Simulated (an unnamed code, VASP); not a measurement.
## ScAl3N4 in VASP and in the unnamed code

```
CELL_PARAMETERS angstrom
-3.22581 0.00000 0.00000
0.00000 5.62931 0.00019
1.61291 -2.81483 -5.09783
ATOMIC_POSITIONS crystal
Sc 0.00478 0.33494 0.00956
Al 0.50027 0.83679 0.00055
Al 0.75329 0.41666 0.50658
Al 0.24564 0.91636 0.49127
N 0.80008 0.13067 0.60015
N 0.30654 0.64334 0.61308
N 0.56792 0.21409 0.13585
N 0.05748 0.74316 0.11496
```

Alike in both runs: functional PBE; k mesh 8 × 8 × 8; occupations gaussian, width 0.02 eV; no spin polarisation.

The unnamed code relaxed the structure, and its values are those at the end. VASP's run is a single point on that final structure, the one shown.

```csv
,VASP,unnamed code
version,VASP 6.6.1,unnamed code
potentials or method,"VASP PAW PBE potentials, release 64 (Sc_sv, Al, N)","scalar-relativistic, plane waves, PAW"
plane-wave cutoff (eV),600,420
valence electrons in the cell,40,40
```

The unnamed code gave:

```
gap on the k mesh at the Fermi level (eV) : 3.58
least direct gap on the mesh (eV)         : 3.70
pressure (GPa)                            : 0.0
rms of the force components (eV/Å)        : 0.001
```

Problem. Estimate VASP's values.

Solution. gap on the k mesh at the Fermi level (eV): 3.59; least direct gap on the mesh (eV): 3.71; pressure (GPa): 0.0; rms of the force components (eV/Å): 0.022.

Time and hardware:

- unnamed code: 38 s of wall time on 4 threads of an Intel Xeon Platinum 8488C (Sapphire Rapids), started by `dft run input.yaml --threads 4 --pin off --max-ram 12288MiB --backend cpu --events-out ev --progress --plain --runs-dir out`.

Each run was timed once on a host shared with other jobs, which can slow it. The unnamed code's time covers its whole relaxation, of 4 steps. The unnamed code was a development build.
